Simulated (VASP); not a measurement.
Input of a VASP 6.6.1 run:

INCAR

```
SYSTEM = Mn
PREC = Accurate
ENCUT = 520
EDIFF = 1E-6
ISMEAR = 0
SIGMA = 0.1
LREAL = .False.
LASPH = .True.
NELM = 100
ALGO = Normal
ISIF = 2
LWAVE = .False.
LCHARG = .False.
GGA = PE
NBANDS = 12
```

File KPOINTS:

```
regular mesh
0
Gamma
  20 20 20
  0 0 0
```

POSCAR

```
Mn
1.0
    0.0000000000      1.7512818446      1.7512818446
    1.7512818446      0.0000000000      1.7512818446
    1.7512818446      1.7512818446      0.0000000000
Mn
1
Direct
    0.0000000000      0.0000000000      0.0000000000
```

Potentials or basis: VASP PAW PBE potentials, release 64 (Mn_pv).

Command:

```console
$ cat potpaw_PBE.64/Mn_pv/POTCAR > POTCAR
$ mpirun -np 1 vasp_std > vasp.out
```

Problem. Predict the pressure.

Solution. -0.1 GPa.

Caveat: the run has no spin polarisation. Spin polarisation is off, so any magnetic state and its effect on volume and gap are missing.

Time and hardware: the PBE single point behind this took 14 s of wall time on one MPI rank of Intel Xeon Platinum 8488C (Sapphire Rapids). The host was shared with other jobs, which can slow a run.
